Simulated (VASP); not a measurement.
Wanted: the native input for a VASP 6.6.1 run.

- Task: relaxation of cell and atoms
- Functional: PBE
- Potentials or basis: VASP PAW PBE potentials, release 64 (Mg, O)
- Cutoff: 600 eV
- k mesh: 4 × 4 × 3
- Occupations: gaussian, width 0.2 eV
- Spin: no spin polarisation
- Dipole correction: no
- Further INCAR settings: ALGO = Normal; EDIFF = 1e-07; IBRION = 2; EDIFFG = -0.08; NSW = 36; ISIF = 3

The structure of Mg5O lies in POSCAR:

```
Mg5O
1.0
    3.7796902000      0.0000000000      0.0000000000
    0.0000000000      3.7796902000      0.0000000000
    0.0000000000      0.0000000000      6.6485381700
Mg O
5 1
Direct
    0.5000000000      0.0000000000      0.0000000000
    0.0000000000      0.5000000000      0.0000000000
    0.5000000000      0.5000000000      0.0000000000
    0.5000000000      0.5000000000      0.6774320700
    0.5000000000      0.5000000000      0.3225679300
    0.0000000000      0.0000000000      0.0000000000
```

The cell was generated, and may not be a known phase.

One way to write it, as run:

INCAR

```
ALGO = Normal
EDIFF = 1E-7
EDIFFG = -0.08
ENCUT = 600
GGA = PE
GGA_COMPAT = False
IBRION = 2
ISIF = 3
ISMEAR = 0
LASPH = True
LCHARG = False
LREAL = False
LWAVE = False
NELM = 120
NELMIN = 4
NSW = 36
PREC = Accurate
SIGMA = 0.2
```

KPOINTS

```
k-points
0
Gamma
  4 4 3
```

Potentials or basis: VASP PAW PBE potentials, release 64 (Mg, O).

Launch:

```sh
$ cat potpaw_PBE.64/Mg/POTCAR potpaw_PBE.64/O/POTCAR > POTCAR
$ mpirun -np 1 vasp_std > vasp.out
```

It gave:

- Relaxed volume: 34.60 Å³/atom
- Relaxed cell: a = 4.944 Å, b = 4.944 Å, c = 8.495 Å, α = 90.00°, β = 90.00°, γ = 90.00°
- Space group after relaxing (to 0.1 Å): P4/mmm (No. 123)
- Energy gained by relaxing: 2151.2 meV/atom
- Ionic steps: 7
- Pressure after relaxing: -0.1 GPa
- Largest force after relaxing: 0.071 eV/Å
- Band gap on the k mesh: zero (bands 8 and 9 overlap by 1.32 eV)

Caveat: the k points lie up to 0.32 Å⁻¹ apart in the final cell, too coarse for converged energies and pressures of a metal; the volume moved by over 15 % at a fixed basis, so the end points are rough; the relaxation stopped at a loose force limit of 0.08 eV/Å, so its end isn't a converged minimum.

Wall time 2.2 min on 1 thread of Intel(R) Xeon(R) Processor (Emerald Rapids), on a shared host, peak memory 0.22 GiB.
